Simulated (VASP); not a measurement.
Wanted: the native input for a VASP 6.6.1 run.

* Task: single point
* Functional: LDA
* Potentials or basis: VASP PAW LDA potentials, release 64 (O, Ga_d, Zn)
* Cutoff: 520 eV
* k mesh: 9 × 5 × 1
* Occupations: gaussian, width 0.05 eV
* Spin: no spin polarisation
* Dipole correction: no
* Further INCAR settings: LREAL = Auto; ALGO = Normal; EDIFF = 1e-06; NBANDS = 184

The structure of Zn2Ga2O5 (an interface model) lies in POSCAR:

```
Zn2Ga2O5
1.0
    3.0157754866      0.0000000000      0.0000000000
    0.0000000000      5.7510320013      0.0000000000
    0.0000000000      0.0000000000     22.5318422202
O Ga Zn
20 8 8
Direct
    0.5000000000      0.8578807013      0.0314575752
    0.5000000000      0.4018119279      0.0312850118
    0.0000000000      1.1246339932      0.1194869135
    0.0000000000      0.6289315465      0.1211612294
   -0.5000000000      1.3497562809      0.2076989941
   -0.5000000000      0.8971889444      0.2106907813
    0.0000000000      1.0963694247      0.2916889722
    0.0000000000      0.6443643498      0.2955907582
   -0.5000000000      1.3599424775      0.3816407549
   -0.5000000000      0.8729751271      0.3826608154
   -1.0000000000      1.5943265622      0.4696208192
   -1.0000000000      1.1304475073      0.4749074568
   -1.0000000000      0.8816256435      0.5895659246
   -1.5000000000      1.3725071337      0.5540609308
   -1.5000000000      1.0137162725      0.7101708773
   -1.0000000000      1.5162259944      0.6707025272
   -1.0000000000      0.8570645775      0.8240087246
   -1.5000000000      1.3756981131      0.7881893639
   -1.5000000000      1.1167502126      0.9042521206
   -1.0000000000      1.6127215834      0.9465225937
    0.0000000000      0.6428822558      0.0352857031
    0.5000000000      1.1285967594      0.0740638170
   -0.5000000000      0.6238241176      0.1667258581
    0.0000000000      1.1416675973      0.2042263038
   -0.5000000000      0.8528864571      0.2978156137
    0.0000000000      1.3690112131      0.3355844894
   -1.0000000000      0.8688577964      0.4277950548
   -0.5000000000      1.3767422339      0.4668754370
   -1.5000000000      1.0441372708      0.5593818151
   -1.0000000000      1.5479494536      0.5804711333
   -1.0000000000      0.8545186190      0.6785047089
   -1.5000000000      1.3435161995      0.6984487576
   -1.5000000000      1.0461781106      0.8037965600
   -1.0000000000      1.5500182847      0.8065534743
   -1.0000000000      0.9172914378      0.9138021046
   -1.5000000000      1.4020024588      0.9406377568
```

These files were run (other wordings do the same):

INCAR

```
PREC = Accurate
ENCUT = 520
EDIFF = 1E-6
ISMEAR = 0
SIGMA = 0.05
LREAL = Auto
LASPH = T
NELM = 80
ALGO = Normal
ISIF = 2
LWAVE = F
LCHARG = T
GGA = CA
LELF = T
LVHAR = T
NBANDS = 184
LUSENCCL = F
```

KPOINTS

```
Automatic mesh
0
Gamma
  9 5 1
```

Potentials or basis: VASP PAW LDA potentials, release 64 (O, Ga_d, Zn).

Run with:

```bash
$ cat potpaw_LDA.64/O/POTCAR potpaw_LDA.64/Ga_d/POTCAR potpaw_LDA.64/Zn/POTCAR > POTCAR
$ mpirun -np 1 vasp_std > vasp.out
```

Results of the run:

| Property | Result |
| --- | --- |
| Pressure | 2.6 GPa |
| Largest force | 0.090 eV/Å |
| Band gap on the k mesh | 0.77 eV |

Caveat: semilocal functionals underestimate gaps, and a narrow one can read as zero.

Run time: 13 min on 1 × NVIDIA H100 80GB with 1 thread of AMD EPYC 7R13 Processor (Zen 3) (shared host), peak memory 1.9 GiB.
